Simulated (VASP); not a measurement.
A run of VASP 6.6.1 is set up as follows.

File INCAR:

```
SYSTEM = BeZn2O3
PREC = Accurate
ENCUT = 600
EDIFF = 1E-6
ISMEAR = 0
SIGMA = 0.15
LREAL = .FALSE.
LASPH = .TRUE.
NELM = 120
ALGO = Normal
ISIF = 2
LWAVE = .FALSE.
LCHARG = .TRUE.
GGA = PE
LELF = .TRUE.
LVHAR = .TRUE.
NBANDS = 31
GGA_COMPAT = .FALSE.
```

KPOINTS

```
regular mesh
0
G
  3 3 3
  0 0 0
```

POSCAR

```
BeZn2O3
1.0
    2.6037443250     -3.8467925153      0.0000000000
    2.6037443250      3.8467925153      0.0000000000
    0.0000000000      0.0000000000      3.3003771420
Be Zn O
1 2 3
Direct
    0.5000000000      0.5000000000      0.0000000000
    0.0000000000      0.5000000000      0.5000000000
    0.5000000000      0.0000000000      0.5000000000
    0.3135507120      0.6864492880      0.0000000000
    0.6864492880      0.3135507120      0.0000000000
    0.0000000000      0.0000000000      0.5000000000
```

Potentials or basis: VASP PAW PBE potentials, release 64 (Be, Zn, O).

Run with:

```console
$ cat potpaw_PBE.64/Be/POTCAR potpaw_PBE.64/Zn/POTCAR potpaw_PBE.64/O/POTCAR > POTCAR
$ mpirun -np 1 vasp_std > vasp.out
```

(1) Estimate the pressure.

(2) Estimate the largest force.

(3) Estimate the band gap on the k mesh.

Answers

(1) 0.0 GPa.

(2) 0.115 eV/Å.

(3) zero (band 22 reaches 2.46 eV, above the bottom of band 23 at 2.43 eV).

Caveat: the k points lie up to 0.63 Å⁻¹ apart.

Timing: the PBE single point behind this (6 atoms in its input) took 30 s (wall time) on one MPI rank of AMD EPYC 7R43 (Zen 3). The host was shared, so the time is rough.
